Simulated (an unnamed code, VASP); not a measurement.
## One calculation of La2O3, two programs

The input INCAR:

```
SYSTEM = La2O3
ALGO     = Normal         ! electronic algorithm
EDIFF    = 1E-7           ! SCF threshold, eV
EDIFFG   = -0.002         ! ionic threshold
ENCUT    = 600            ! plane-wave cutoff, eV
GGA      = PE             ! functional
GGA_COMPAT= .FALSE.      
IBRION   = 2              ! ionic algorithm
ISIF     = 3              ! what is computed and relaxed
ISMEAR   = 0              ! smearing method
LASPH    = .TRUE.         ! aspherical terms in the spheres
LCHARG   = .FALSE.        ! write CHGCAR
LMAXMIX  = 6              ! l up to which the mixer works
LREAL    = .FALSE.        ! projectors in reciprocal space
LWAVE    = .FALSE.        ! write WAVECAR
NELM     = 200            ! most SCF steps
NELMIN   = 4            
NSW      = 100            ! ionic steps
PREC     = Accurate       ! precision mode
SIGMA    = 0.02           ! smearing width, eV
```

File KPOINTS:

```
k-points
0
G
  9 9 6
  0 0 0
```

File POSCAR:

```
La2O3
1.0
    3.9307778780      0.0000000000      0.0000000000
   -1.9653889390      3.4041534990      0.0000000000
    0.0000000000      0.0000000000      6.1119535200
La O
2 3
Direct
    0.6666666700      0.3333333300      0.7537643200
    0.3333333300      0.6666666700      0.2462356800
    0.6666666700      0.3333333300      0.3541093500
    0.3333333300      0.6666666700      0.6458906500
    0.0000000000      0.0000000000      0.0000000000
```

Input for the unnamed code:

```yaml
crystal:
  lattice:
    - [3.930777878, 0.0, 0.0]
    - [-1.965388939, 3.404153499, 0.0]
    - [0.0, 0.0, 6.11195352]
  atoms:
    - { symbol: La, position: [0.66666667, 0.33333333, 0.75376432] }
    - { symbol: La, position: [0.33333333, 0.66666667, 0.24623568] }
    - { symbol: O, position: [0.66666667, 0.33333333, 0.35410935] }
    - { symbol: O, position: [0.33333333, 0.66666667, 0.64589065] }
    - { symbol: O, position: [0.0, 0.0, 0.0] }
basis:
  ecutwfc: 420
kpoints:
  mp_grid: { grid: [9, 9, 6] }
hamiltonian:
  xc: pbe
  pseudopotentials: { kind: paw }
scf:
  occupations: { method: gaussian, width: 0.02 }
output:
  forces: true
  stress: true
  eigenvalues: true
  write_density: true
  write_potential: true
  elf: true
  volumetric_format: npy
relax:
  adjacent_minimum: "off"
  f_tol: 0.002
  max_steps: 80
  cell: { stress_tol: 0.02 }
```

Alike in both runs: task relaxation of cell and atoms; functional PBE; k mesh 9 × 9 × 6; occupations gaussian, width 0.02 eV; no spin polarisation.

```csv
,VASP,unnamed code
version,VASP 6.6.1,unnamed code
potentials or method,"VASP PAW PBE potentials, release 64 (La, O)","scalar-relativistic, plane waves, PAW"
plane-wave cutoff (eV),600,420
valence electrons in the cell,40,40
```

The unnamed code gave:

| Quantity | Value |
| --- | --- |
| gap on the k mesh at the Fermi level, each at its own relaxed structure (eV) | 3.86 |
| relaxed volume (Å³/atom) | 16.64 |
| relaxed length of the cell vector where the two differ most in proportion (Å) | 6.187 |

Which values does VASP return?

gap on the k mesh at the Fermi level, each at its own relaxed structure (eV): 3.88; relaxed volume (Å³/atom): 16.59; relaxed length of the cell vector where the two differ most in proportion (Å): 6.179.

Neither program's run includes spin-orbit coupling.

Run times:

- unnamed code: 80 s of wall time on 1 thread of an Intel Xeon at 2.7 GHz, started by `dft run input.yaml --threads 1 --pin off --max-ram 3072MiB --backend cpu --events-out ev --progress --plain --runs-dir out`.

Each time is that of a single run on a shared host, so it is rough. The unnamed code's time covers its whole relaxation, of 9 steps. The unnamed code was a development build.
